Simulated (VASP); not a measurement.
Set up this calculation in VASP 6.6.1, as the native input.

```
Task                   : single point
Functional             : PBE
Dispersion             : D3(BJ)
Potentials or basis    : VASP PAW PBE potentials, release 64 (Zr_sv, N)
Cutoff                 : 520 eV
k mesh                 : 9 × 9 × 1
Occupations            : gaussian, width 0.1 eV
Spin                   : collinear spin
Starting moments       : [0.0, 0.0, 0.0, 3.0] μB
Dipole correction      : yes
Further INCAR settings : ALGO = Normal; EDIFF = 1e-06; NBANDS = 29; NELMDL = -8
```

The structure of ZrN lies in POSCAR:

```
ZrN
1.0
    3.2174032546      0.0000000000      0.0000000000
   -1.6087016273      2.7863529527      0.0000000000
    0.0000000000      0.0000000000     17.9955028745
Zr N
2 2
Direct
    0.3333333333      0.6666666667      0.3609514510
    0.6666666666      0.3333333333      0.2222777562
    0.0000000000      0.0000000000      0.2916146036
    0.5000000000      1.0000000000      0.4486905464
```

The input as run:

INCAR

```
ALGO = Normal
DIPOL = 0.5 0.5 0.331
EDIFF = 1E-6
ENCUT = 520
GGA = PE
GGA_COMPAT = F
IDIPOL = 3
ISIF = 2
ISMEAR = 0
ISPIN = 2
IVDW = 12
LASPH = T
LCHARG = F
LDIPOL = T
LMAXMIX = 4
LORBIT = 11
LREAL = F
LWAVE = F
MAGMOM = 0 0 0 3
NBANDS = 29
NELM = 200
NELMDL = -8
PREC = Accurate
SIGMA = 0.1
```

KPOINTS

```
k-points
0
Gamma
  9 9 1
```

Potentials or basis: VASP PAW PBE potentials, release 64 (Zr_sv, N).

The run is started by

```bash
$ cat potpaw_PBE.64/Zr_sv/POTCAR potpaw_PBE.64/N/POTCAR > POTCAR
$ mpirun -np 1 vasp_std > vasp.out
```

Results of the run:

```
Largest force                                         : 2.270 eV/Å
Net moment                                            : 1.87 μB per cell
Site moments                                          : Zr +0.03, +0.48; N +0.03, +0.56 μB
Valence electrons inside the program's atomic spheres : Zr 10.17, 9.86; N 3.74, 3.53
Dispersion energy per atom                            : -0.252 eV
```

It took 15 min on 1 thread of Oxide Virtual Turin-like Processor, with other jobs on the host, peak memory 0.4 GiB.
